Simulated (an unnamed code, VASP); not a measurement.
## Ir in VASP and in the unnamed code

```
Ir
1.0
    12.23846    0.00000    0.00000
     0.00000    2.23343    0.00000
     0.00000    0.00000    7.19300
Ir
2
Direct
  0.25000 0.00000 0.16399
  0.75000 0.00000 0.83601
```

Alike in both runs: task single point; functional PBEsol; k mesh 3 × 14 × 4; no spin polarisation.

```csv
,VASP,unnamed code
version,VASP 6.6.1,unnamed code
potentials or method,"VASP PAW PBE potentials, release 64 (Ir), cutoff 520 eV","plane waves, PAW"
occupations,"methfessel-paxton of order 1, width 0.1 eV",methfessel-paxton of order 1
valence electrons in the cell,18,34
```

|  | VASP | unnamed code | unnamed code less VASP |
| --- | --- | --- | --- |
| pressure (GPa) | 1.0 | 1.1 | +0.06 |
| traceless stress, the component that is largest in VASP (GPa) | 2.06 | 2.14 | +0.082 |

VASP's potentials were made for PBE, not for PBEsol. VASP's potentials hold 18 valence electrons a cell and the unnamed code's 34, so a difference there can come from the potentials and not from the codes.

Spin-orbit coupling is off throughout.
